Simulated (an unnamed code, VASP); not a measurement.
InAs: VASP beside the unnamed code

```
CELL_PARAMETERS angstrom
-0.08056 3.05040 3.05040
3.05040 -0.08056 3.05040
3.05040 3.05040 -0.08056
ATOMIC_POSITIONS crystal
In 0.99785 0.99785 0.99785
As 0.25215 0.25215 0.25215
```

Change from the starting cell: epitaxial_111 strain +2.5%.

Alike in both runs: task single point; functional r2SCAN; k mesh 8 × 8 × 8; occupations fermi-dirac, width 0.02 eV; no spin polarisation.

|  | VASP | unnamed code |
| --- | --- | --- |
| version | VASP 6.6.1 | unnamed code |
| potentials or method | VASP PAW PBE potentials, release 64 (In_d, As) | plane waves, PAW |
| plane-wave cutoff (eV) | 520 | 500 |
| valence electrons in the cell | 18 | 28 |

VASP gave:

```
pressure (GPa)                                                : -1.8
traceless stress, the component that is largest in VASP (GPa) : 0.91
rms of the force components (eV/Å)                            : 0.006
```

What did the unnamed code give for the same quantities?

Pressure (GPa): -1.8; traceless stress, the component that is largest in VASP (GPa): 0.91; rms of the force components (eV/Å): 0.005.

VASP's potentials were made for PBE, not for r2SCAN. Atom by atom the forces differ by 0.000 eV/Å (rms over components). The functional is the same, so the differences come from potentials, cutoffs and numerics. VASP's potentials hold 18 valence electrons a cell and the unnamed code's 28, so a difference there can come from the potentials and not from the codes.

Cost of the runs:

|  | VASP | unnamed code |
| --- | --- | --- |
| wall time | not given | 9.2 s |
| run on | 1 core | 4 threads |
| processor | Intel Xeon 6975P-C | Intel Xeon at 2.5 GHz (Skylake/Cascade Lake) |
| launch command | `mpirun -np 1 vasp_std > vasp.out` | `dft run input.yaml --threads 4 --pin off --max-ram 4608MiB --backend cpu --events-out ev --progress --plain --runs-dir out` |

Each time is that of a single run on a shared host, so it is rough. A run may also have computed things that aren't shown. The unnamed code was a development build. These times show the scale of the cost.
